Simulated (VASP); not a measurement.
## Al16N15 (a cell with a defect): single point with PBE

System: Al16N15 (a cell with a defect).

```xyz
31
Lattice="6.2604 0.0000 0.0000 -3.1302 5.4217 0.0000 0.0000 0.0000 10.0361" Properties=species:S:1:pos:R:3 pbc="T T T"
Al    1.5616    0.9042    2.3669
Al    0.0098    1.7997    5.0651
Al    1.5616    0.9038    7.4691
Al   -0.0124    1.8126    9.9902
Al   -0.0082    3.6122    2.4691
Al   -1.5686    4.5339    5.0657
Al   -0.0050    3.6138    7.5407
Al   -1.5688    4.5082    9.9901
Al    4.6917    0.9092    2.4689
Al    3.1132    1.7997    5.0648
Al    4.6917    0.9056    7.5405
Al    3.1354    1.8126    9.9901
Al    3.1312    3.6122    2.4690
Al    1.5616    4.5184    5.0117
Al    3.1279    3.6138    7.5407
Al    1.5614    4.5183   10.0319
N     3.1190    3.6194    4.4314
N    -0.0189    1.8163    1.8844
N     1.5615    0.9039    9.4412
N    -0.0240    1.8192    6.9843
N     0.0042    3.6193    4.4315
N    -1.5687    4.5012    1.8845
N     0.0102    3.6226    9.4593
N    -1.5687    4.4943    6.9849
N     4.6917    0.8949    4.4313
N     3.1419    1.8164    1.8843
N     4.6917    0.8880    9.4592
N     3.1471    1.8193    6.9842
N     1.5615    4.5183    1.9442
N     3.1127    3.6227    9.4593
N     1.5614    4.5183    6.9367
```

```yaml
Program: VASP 6.6.1
Task: single point
Functional: PBE
Potentials_or_basis: VASP PAW PBE potentials, release 64 (Al, N)
Cutoff: 520 eV
k_mesh: 1 × 1 × 1
Occupations: fermi-dirac, width 0.01 eV
Spin: collinear spin
Fixed_moment: 1 μB
Dipole_correction: no
Further_INCAR_settings: LREAL = Auto; ALGO = Normal; EDIFF = 1e-06; NBANDS = 86
```

| Item | Value |
| --- | --- |
| Pressure | 0.7 GPa |
| Largest force | 0.013 eV/Å |
| Net moment | 1.00 μB per cell |
| Site moments | Al +0.09, +0.01, +0.00, -0.00 (each value once); N -0.00, +0.02, +0.00, +0.01 (each value once) μB |
| Valence electrons inside the program's atomic spheres | Al 0.78, 0.76, 0.77, 0.79 (each value once); N 3.83, 3.88, 3.86, 3.89, 3.87 (each value once) |

Forces on the atoms (eV/Å):
```
Al   0.000 -0.001 -0.006
Al  -0.010  0.007  0.000
Al   0.000 -0.001  0.009
Al   0.002 -0.002  0.002
Al  -0.001  0.000 -0.002
Al   0.000 -0.012 -0.002
Al  -0.001  0.000 -0.001
Al   0.001  0.002  0.002
Al   0.001  0.000 -0.003
Al   0.010  0.007  0.002
Al  -0.001  0.000 -0.001
Al  -0.002 -0.002  0.001
Al   0.002  0.000 -0.005
Al  -0.003 -0.001 -0.004
Al   0.000  0.000  0.000
Al  -0.002  0.000  0.007
N   -0.010  0.005 -0.006
N   -0.001  0.003  0.002
N    0.001  0.000 -0.001
N    0.004 -0.002  0.005
N    0.010  0.005 -0.006
N    0.001 -0.004  0.002
N   -0.002  0.000  0.000
N    0.001  0.007  0.004
N    0.000 -0.011 -0.007
N    0.001  0.001  0.003
N    0.000  0.002 -0.001
N   -0.003 -0.003  0.005
N   -0.002  0.000  0.000
N    0.003 -0.001 -0.001
N    0.001  0.001  0.003
```

Stress tensor (GPa, compression positive):
```
 3.63  0.00  0.00
 0.00  3.63  0.00
 0.00  0.00 -5.07
```

It used 140 s of CPU time on 1 thread of Intel Xeon 8481C, with other jobs on the host.

Caveat: the k points lie up to 1.16 Å⁻¹ apart, too coarse for converged energies, forces and pressures; the total moment is fixed, so each spin has its own Fermi level and the state may be an excited one.
